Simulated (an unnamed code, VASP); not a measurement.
Two plane-wave programs on Rh

Contents of POSCAR:

```
Rh
1.0
    2.7309790400      0.0000000000      0.0000000000
   -1.3654895200      2.3650972300      0.0000000000
    0.0000000000      0.0000000000      4.4284890000
Rh
2
Direct
    0.6666666667      0.3333333333      0.7500000000
    0.3333333333      0.6666666667      0.2500000000
```

The input INCAR.step1:

```
SYSTEM = Rh
ALGO = Normal
EDIFF = 1E-5
ENCUT = 550
GGA = PE
GGA_COMPAT = .False.
ISMEAR = 1
LASPH = .True.
LCHARG = .False.
LREAL = .False.
LWAVE = .True.
NBANDS = 22
NELM = 120
PREC = Accurate
SIGMA = 0.15
```

Contents of INCAR.step2:

```
SYSTEM = Rh
ALGO = Normal
EDIFF = 1E-6
ENCUT = 550
GGA_COMPAT = .False.
ISIF = 2
ISMEAR = 1
ISTART = 1
LASPH = .True.
LCHARG = .False.
LMIXTAU = .True.
LREAL = .False.
LWAVE = .False.
METAGGA = R2SCAN
NBANDS = 22
NELM = 120
PREC = Accurate
SIGMA = 0.15
```

Contents of KPOINTS:

```
k-points
0
Gamma
  4 4 3
  0 0 0
```

Input for the unnamed code:

```yaml
crystal:
  lattice:
    - [2.73097904, 0.0, 0.0]
    - [-1.36548952, 2.36509723, 0.0]
    - [0.0, 0.0, 4.428489]
  atoms:
    - { symbol: Rh, position: [0.6666666666666666, 0.3333333333333333, 0.75] }
    - { symbol: Rh, position: [0.3333333333333333, 0.6666666666666666, 0.25] }
basis:
  ecutwfc: 612.25619053473
kpoints:
  mp_grid:
    grid: [4, 4, 3]
hamiltonian:
  xc: r2scan
scf:
  occupations:
    method: cold
    width: 0.15
output:
  forces: true
  stress: true
```

Alike in both runs: task single point; functional r2SCAN; k mesh 4 × 4 × 3; no spin polarisation.

```csv
,VASP,unnamed code
version,VASP 6.6.1,unnamed code
potentials or method,"VASP PAW PBE potentials, release 64 (Rh_pv), cutoff 550 eV","plane waves, PAW"
occupations,"methfessel-paxton of order 1, width 0.15 eV","cold, width 0.15 eV"
valence electrons in the cell,30,34
```

```tsv
	VASP	unnamed code	unnamed code less VASP
pressure (GPa)	-11.8	-12.7	-0.88
traceless stress, the component that is largest in VASP (GPa)	6.76	6.75	-0.015
```

VASP's potentials were made for PBE, not for r2SCAN. VASP's potentials hold 30 valence electrons a cell and the unnamed code's 34, so a difference there can come from the potentials and not from the codes.

The k mesh is coarse, so the values compare programs but aren't converged.
